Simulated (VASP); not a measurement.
A run of VASP 6.6.1 is set up as follows.

Contents of INCAR:

```
SYSTEM = TaN
  PREC = Accurate
  ENCUT = 520
  EDIFF = 1E-6
  ISMEAR = 0
  SIGMA = 0.15
  LREAL = .False.
  LASPH = .True.
  NELM = 80
  ALGO = Normal
  ISIF = 2
  LWAVE = .False.
  LCHARG = .True.
  GGA = PS
  LELF = .True.
  LVHAR = .True.
  NBANDS = 15
```

File KPOINTS:

```
Automatic mesh
0
Gamma
  18 18 18
  0 0 0
```

File POSCAR:

```
TaN
1.0
    0.0000000000      2.2879500000      2.1790000000
    2.0700500000      0.0000000000      2.1790000000
    2.0700500000      2.2879500000      0.0000000000
Ta N
1 1
Direct
    0.5000000000      0.5000000000      0.5000000000
    0.0000000000      0.0000000000      0.0000000000
```

Potentials or basis: VASP PAW PBE potentials, release 64 (Ta_pv, N).

Command:

```console
$ cat potpaw_PBE.64/Ta_pv/POTCAR potpaw_PBE.64/N/POTCAR > POTCAR
$ mpirun -np 1 vasp_std > vasp.out
```

Question: Estimate the pressure.

Answer: 13.6 GPa.

Question: What does it give for the band gap on the k mesh?

Answer: Zero (bands 8 and 9 overlap by 3.97 eV).

Stress tensor (GPa, compression positive):
```
 49.04   0.00   0.00
  0.00 -13.24   0.00
  0.00   0.00   4.95
```

Caveat: the cell differs from its parent crystal (strain -0.0500 x Voigt [1, -1, 0, 0, 0, 0]); the stress differs along the axes, from -13 to 49 GPa; the PAW data sets were made with another functional, which shifts forces and pressure a little; spin-orbit coupling is left out, which moves the levels of the heavy elements.

Run time: the PBEsol single point behind this (2 atoms in its input) took 2.5 min (wall time) on one MPI rank of Intel Xeon Platinum 8488C (Sapphire Rapids). The host was shared, so the time is rough.
